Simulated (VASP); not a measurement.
# Na2AgSbF6 (Fm-3m) in VASP: single point with PBE+D3(BJ)

Aim: the single point of Na2AgSbF6 with PBE+D3(BJ).

Everything below comes from runs of VASP 6.6.1. Logs are shortened: lines on timing, memory, paths and dates and some standing lists are left out, and cuts for length are marked.

**1. The cell of the first run**

Symmetry: Fm-3m, No. 225, cubic system. Conventional cell: a = 9.143 Å, b = 9.143 Å, c = 9.143 Å, α = 90.00°, β = 90.00°, γ = 90.00°. Na (site symmetry -43m) has 12 F at 3.23 Å and 4 Ag at 3.96 Å and 4 Sb at 3.96 Å within 4.3 Å. Ag (site symmetry m-3m) has 6 F at 2.40 Å within 3.2 Å. Within 2.9 Å of Sb (site symmetry m-3m) lie 6 F at 2.17 Å. Within 2.9 Å of F (site symmetry 4mm) lie 1 Sb at 2.17 Å and 1 Ag at 2.40 Å.

**2. Single point, PBE+D3(BJ)**

Contents of INCAR:

```
PREC = Accurate ; ENCUT = 520
EDIFF = 1E-7 ; ISMEAR = 0
SIGMA = 0.01 ; LREAL = False
LASPH = True ; NELM = 60
ALGO = Normal ; ISIF = 2
LWAVE = False ; LCHARG = True
GGA = PE ; IVDW = 12
LELF = True ; LVHAR = True
NBANDS = 47
```

Contents of KPOINTS:

```
Automatic mesh
0
Gamma
  4 4 4
```

Contents of POSCAR:

```
Na2AgSbF6
1.0
    0.0000000000      4.5713140000      4.5713140000
    4.5713140000      0.0000000000      4.5713140000
    4.5713140000      4.5713140000      0.0000000000
Na Ag Sb F
2 1 1 6
Direct
    0.7500000000      0.7500000000      0.7500000000
    0.2500000000      0.2500000000      0.2500000000
    0.5000000000      0.5000000000      0.5000000000
    0.0000000000      0.0000000000      0.0000000000
    0.7621550000      0.2378450000      0.2378450000
    0.2378450000      0.2378450000      0.7621550000
    0.2378450000      0.7621550000      0.7621550000
    0.2378450000      0.7621550000      0.2378450000
    0.7621550000      0.2378450000      0.7621550000
    0.7621550000      0.7621550000      0.2378450000
```

Potentials or basis: VASP PAW PBE potentials, release 64 (Na_pv, Ag, Sb, F).

Launch:

```bash
$ cat potpaw_PBE.64/Na_pv/POTCAR potpaw_PBE.64/Ag/POTCAR potpaw_PBE.64/Sb/POTCAR potpaw_PBE.64/F/POTCAR > POTCAR
$ mpirun -np 1 vasp_std > vasp.out
```

OUTCAR:

```text
PREC = Accurate
   ENCUT = 520
   EDIFF = 1E-7
   ISMEAR = 0
   LREAL = False
   LASPH = True
   NELM = 60
   ISIF = 2
   GGA = PE
   IVDW = 12
 IVDW          = 12

 ion  position               nearest neighbor table
   1  0.750  0.750  0.750-
   2  0.250  0.250  0.250-
   3  0.500  0.500  0.500-   5 2.40   6 2.40   7 2.40   8 2.40   9 2.40  10 2.40
   4  0.000  0.000  0.000-   5 2.17   6 2.17   7 2.17   8 2.17   9 2.17  10 2.17
   5  0.762  0.238  0.238-   4 2.17   3 2.40
   6  0.238  0.238  0.762-   4 2.17   3 2.40
   7  0.238  0.762  0.762-   4 2.17   3 2.40
   8  0.238  0.762  0.238-   4 2.17   3 2.40
   9  0.762  0.238  0.762-   4 2.17   3 2.40
  10  0.762  0.762  0.238-   4 2.17   3 2.40

  LATTYP: Found a face centered cubic cell.
 ALAT       =     9.1426280000

  Lattice vectors:

 A1 = (   0.0000000000,   4.5713140000,   4.5713140000)
 A2 = (   4.5713140000,   0.0000000000,   4.5713140000)
 A3 = (   4.5713140000,   4.5713140000,   0.0000000000)

Analysis of symmetry for initial positions (statically):
=====================================================================
 Subroutine PRICEL returns:
 Original cell was already a primitive cell.

 Routine SETGRP: Setting up the symmetry group for a
 face centered cubic supercell.

 Subroutine GETGRP returns: Found 48 space group operations
 (whereof 48 operations were pure point group operations)
 out of a pool of 48 trial point group operations.

The static configuration has the point symmetry O_h .

Analysis of symmetry for dynamics (positions and initial velocities):
=====================================================================
 Subroutine PRICEL returns:
 Original cell was already a primitive cell.

 Routine SETGRP: Setting up the symmetry group for a
 face centered cubic supercell.

 Subroutine GETGRP returns: Found 48 space group operations
 (whereof 48 operations were pure point group operations)
 out of a pool of 48 trial point group operations.

The dynamic configuration has the point symmetry O_h .

 Subroutine INISYM returns: Found 48 space group operations
 (whereof 48 operations are pure point group operations),
 and found     1 'primitive' translations

----------------------------------------------------------------------------------------
[... 97 lines left out ...]
   NFREE  =      0    steps in history (QN), initial steepest desc. (CG)
   ISIF   =      2    stress and relaxation
   ISYM   =      2    0-nonsym 1-usesym 2-fastsym
   POTIM  = 0.5000    time-step for ionic-motion
   TEBEG  =    0.0;   TEEND  =   0.0 temperature during run
   PSTRESS=    0.0 pullay stress
   NELECT =      72.0000    total number of electrons
   NUPDOWN=      -1.0000    fix difference up-down
   EMIN   =  10.00;   EMAX   =-10.00  energy-range for DOS
   EFERMI =   0.00;   METHOD = LEGACY
   ISMEAR =     0;   SIGMA  =   0.01  broadening in eV -4-tet -1-fermi 0-gaus
   EFERMI_NEDOS =   21; number of points for ismear=-14 and -15
   IALGO  =     38    algorithm
   IMIX   =      4    mixing-type and parameters
     AMIX     =   0.40;   BMIX     =  1.00
     AMIX_MAG =   1.60;   BMIX_MAG =  1.00
  volume/ion in A,a.u.               =      19.11       128.93
  Fermi-wavevector in a.u.,A,eV,Ry     =   1.182500  2.234602 19.025123  1.398307
  Thomas-Fermi vector in A             =   2.318753
   LORBIT       =      0    0 simple, 1 ext, 2 COOP (PROOUT), +10 PAW based schemes
   GGA     = PE    functional components
   LHFCALC =     F    Hartree Fock is set to
   AEXX    =    0.0000 exact exchange contribution
   IVDW    =    12    specifies the selected vdW correction
   LEPSILON=     F    determine dielectric tensor
   LRPA    =     F    only Hartree local field effects (RPA)
 non-spin polarized calculation
 Gauss-broadening in eV      SIGMA  =   0.01
  energy-cutoff  :      520.00
  volume of cell :      191.05
 maximum number of plane-waves:      5168
   NGX = 25   NGY = 25   NGZ = 25

 number of electron      72.0000000 magnetization

 Free energy of the ion-electron system (eV)
  ---------------------------------------------------
  ext. energy  EPLUGINS =         0.00000000
  ---------------------------------------------------
  free energy    TOTEN  =       -40.75017433 eV

  energy without entropy =      -40.75017433  energy(sigma->0) =      -40.75017433

 E-fermi :   1.7213     XC(G=0):  -7.9269

 val. band max:        1.6598961319   @ k =   0.5000   0.5000   0.0000
 cond. band min:       3.3159566911   @ k =   0.5000   0.0000   0.0000
 fundamental gap:      1.6560605592
 Fermi energy:         1.7213027678

 k-point     1 :       0.0000    0.0000    0.0000
  band No.  band energies     occupation
      1     -23.4593      2.00000
      2     -23.4593      2.00000
      3     -23.4593      2.00000
      4     -23.4581      2.00000
      5     -23.4581      2.00000
      6     -23.4581      2.00000
[... 389 lines left out ...]
     46       8.8494      0.00000
     47       9.9411      0.00000

------------------------ aborting loop because EDIFF is reached ----------------------------------------

 Edisp (eV)   -1.21951

 E8    (eV) :    -0.4990

  FORCE on cell =-STRESS in cart. coord.  units (eV):
  Direction    XX          YY          ZZ          XY          YZ          ZX
  --------------------------------------------------------------------------------------
  -------------------------------------------------------------------------------------
  Total      -1.49371    -1.49371    -1.49371     0.00000    -0.00000     0.00000
  in kB     -12.52634   -12.52634   -12.52634     0.00000    -0.00000     0.00000
  external pressure =      -12.53 kB  Pullay stress =        0.00 kB

 VOLUME and BASIS-vectors are now :
 -----------------------------------------------------------------------------
  energy-cutoff  :      520.00
  volume of cell :      191.05
      direct lattice vectors                 reciprocal lattice vectors
     0.000000000  4.571314000  4.571314000    -0.109377741  0.109377741  0.109377741
     4.571314000  0.000000000  4.571314000     0.109377741 -0.109377741  0.109377741
     4.571314000  4.571314000  0.000000000     0.109377741  0.109377741 -0.109377741

 POSITION                                       TOTAL-FORCE (eV/Angst)
 -----------------------------------------------------------------------------------
      6.85697      6.85697      6.85697         0.000000     -0.000000      0.000000
      2.28566      2.28566      2.28566        -0.000000     -0.000000      0.000000
      4.57131      4.57131      4.57131         0.000000     -0.000000      0.000000
      0.00000      0.00000      0.00000         0.000000     -0.000000      0.000000
      2.17453      4.57131      4.57131         0.021473     -0.000000      0.000000
      4.57131      4.57131      2.17453         0.000000     -0.000000      0.021473
      6.96810      4.57131      4.57131        -0.021473     -0.000000      0.000000
      4.57131      2.17453      4.57131         0.000000      0.021473      0.000000
      4.57131      6.96810      4.57131         0.000000     -0.021473      0.000000
      4.57131      4.57131      6.96810         0.000000     -0.000000     -0.021473
 -----------------------------------------------------------------------------------
    total drift:                                0.000000      0.000000      0.000000

  FREE ENERGIE OF THE ION-ELECTRON SYSTEM (eV)
  ---------------------------------------------------
  free  energy   TOTEN  =       -41.9696873034 eV

  energy  without entropy=      -41.9696873034  energy(sigma->0) =      -41.96968730
```

Wall time 49 s (1 thread of Intel Xeon 8481C, shared host); peak memory 0.36 GiB.

Results:

```
Free energy                : -41.9697 eV
Pressure                   : -1.3 GPa
Largest force              : 0.021 eV/Å
Band gap on the k mesh     : 1.66 eV (least direct gap 2.52 eV)
Dispersion energy per atom : -0.122 eV
```

Forces in eV/Å, atoms in the order of the input:
```
Na   0.000  0.000  0.000
Na   0.000  0.000  0.000
Ag   0.000  0.000  0.000
Sb   0.000  0.000  0.000
F    0.021  0.000  0.000
F    0.000  0.000  0.021
F   -0.021  0.000  0.000
F    0.000  0.021  0.000
F    0.000 -0.021  0.000
F    0.000  0.000 -0.021
```

Levels at points of the mesh, in eV from the valence-band top:
```csv
k point,band 32,band 33,band 34,band 35,band 36,band 37,band 38,band 39,band 40,band 41
"(0.00, 0.00, 0.00)",-1.93,-1.93,-1.93,-1.09,-1.09,1.95,3.65,3.65,3.65,4.35
"(0.50, 0.00, 0.00)",-1.90,-1.90,-1.36,-1.36,-1.28,1.66,3.20,4.19,4.19,4.67
"(0.50, 0.50, 0.00)",-1.92,-1.85,-1.85,-1.08,0.00,2.60,3.41,3.52,3.52,4.18
```

Caveat: spin-orbit coupling is left out, which moves the levels of the heavy elements.
